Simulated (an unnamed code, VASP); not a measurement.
Given: the input of a run of the unnamed code on TiNi.

Contents of input.yaml:

```yaml
crystal:
  lattice:
    - [4.08604235, 0.0, 0.0]
    - [0.0, 2.85620424, 0.0]
    - [0.0, 0.0, 4.58675763]
  atoms:
    - { symbol: Ni, position: [0.75, 0.0, 0.82097441], spin: 1.0 }
    - { symbol: Ni, position: [0.25, 0.0, 0.17902559], spin: 1.0 }
    - { symbol: Ti, position: [0.75, 0.5, 0.27440806], spin: 1.0 }
    - { symbol: Ti, position: [0.25, 0.5, 0.72559194], spin: 1.0 }
kpoints:
  mp_grid: { grid: [7, 9, 6] }
scf:
  occupations: { method: fermi_dirac, width: 0.05 }
hamiltonian:
  xc: pbesol
  pseudopotentials: { kind: all_electron, lapw: { basis_error: 0.001 } }
magnetization:
  spin_polarized: true
output:
  forces: true
  stress: true
  eigenvalues: true
  populations: true
```

Potentials or basis: all-electron LAPW, scalar-relativistic.

The run is started by

```console
$ dft run input.yaml --threads 4 --pin off --max-ram 12288MiB --backend cpu --events-out ev --progress --plain --runs-dir out
```

Q: Translate it to VASP 6.6.1. Potentials there: VASP PAW PBE potentials, release 64 (Ni, Ti_sv).

A: As run (the cutoff follows the program's own potentials):

Contents of INCAR:

```
SYSTEM = TiNi
PREC = Accurate
ENCUT = 550
EDIFF = 1E-6
ISMEAR = -1
SIGMA = 0.05
LREAL = .FALSE.
LASPH = .TRUE.
NELM = 300
ALGO = All
ISIF = 2
LWAVE = .FALSE.
LCHARG = .FALSE.
ISPIN = 2
MAGMOM = 1 1 1 1
LORBIT = 11
LMAXMIX = 4
GGA = PS
NBANDS = 34
GGA_COMPAT = .FALSE.
ISEARCH = 1
KPAR = 4
```

File KPOINTS:

```
Automatic mesh
0
G
  7 9 6
  0 0 0
```

The input POSCAR:

```
TiNi
1.0
    4.0860423500      0.0000000000      0.0000000000
    0.0000000000      2.8562042400      0.0000000000
    0.0000000000      0.0000000000      4.5867576300
Ni Ti
2 2
Direct
    0.7500000000      0.0000000000      0.8209744100
    0.2500000000      0.0000000000      0.1790255900
    0.7500000000      0.5000000000      0.2744080600
    0.2500000000      0.5000000000      0.7255919400
```

Potentials or basis: VASP PAW PBE potentials, release 64 (Ni, Ti_sv).

Run with:

```console
$ cat potpaw_PBE.64/Ni/POTCAR potpaw_PBE.64/Ti_sv/POTCAR > POTCAR
$ mpirun -np 4 vasp_std > vasp.out
```

Both were run:

|  | VASP | unnamed code | unnamed code less VASP |
| --- | --- | --- | --- |
| gap on the k mesh at the Fermi level (eV) | none | none | - |
| pressure (GPa) | -2.9 | -2.9 | +0.07 |
| traceless stress, the component that is largest in VASP (GPa) | -0.35 | -0.34 | +0.009 |
| rms of the force components (eV/Å) | 0.039 | 0.033 | -0.0058 |
| net moment per atom (μB) | 0.00 | 0.00 | 0.000 |

VASP's potentials were made for PBE, not for PBEsol. Atom by atom the forces differ by 0.007 eV/Å (rms over components). A gap of «none» marks a metal or a gap that the smearing closes. The unnamed code ran all-electron here, and VASP with PAW potentials.

Time and hardware:

- unnamed code: 39 s of wall time on 4 threads of an Arm Neoverse V1, started by `dft run input.yaml --threads 4 --pin off --max-ram 12288MiB --backend cpu --events-out ev --progress --plain --runs-dir out`.

Each run was timed once on a shared host, so it is rough. A time includes anything else that the run computed. The unnamed code was a development build.
